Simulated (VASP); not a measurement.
HfN, 2 atoms in the cell. The structure is tetragonal, space group I4/mmm (No. 139). The conventional cell has a = 2.927 Å, b = 2.927 Å, c = 5.382 Å, α = 90.00°, β = 90.00°, γ = 90.00°. Within 2.7 Å of Hf (site symmetry 4/mmm) lie 6 N at 2.07 to 2.69 Å. Within 2.7 Å of N (site symmetry 4/mmm) lie 6 Hf at 2.07 to 2.69 Å.  This cell differs from its parent crystal: ratio of the length along z to the lengths across it x 1.3, volume and fractional coordinates fixed.

```yaml
Program: VASP 6.6.1
Task: single point
Functional: PBE
Potentials_or_basis: VASP PAW PBE potentials, release 64 (Hf_pv, N)
Cutoff: 520 eV
k_mesh: 20 × 20 × 20
Occupations: gaussian, width 0.1 eV
Spin: no spin polarisation
Dipole_correction: no
Further_INCAR_settings: ALGO = Normal; EDIFF = 1e-06; NBANDS = 14
```

Potentials or basis: VASP PAW PBE potentials, release 64 (Hf_pv, N).

Launch:

```sh
$ cat potpaw_PBE.64/Hf_pv/POTCAR potpaw_PBE.64/N/POTCAR > POTCAR
$ mpirun -np 1 vasp_std > vasp.out
```

Hardware: 1 thread of Intel(R) Xeon(R) Platinum 8259CL CPU @ 2.50GHz (Skylake/Cascade Lake), with other jobs on the host.

Q: How long does it take, and how much memory?

A: It took 2.5 min on 1 thread of Intel(R) Xeon(R) Platinum 8259CL CPU @ 2.50GHz (Skylake/Cascade Lake) (shared host), peak memory 0.34 GiB. Counts: scf iterations 12, k points 641.
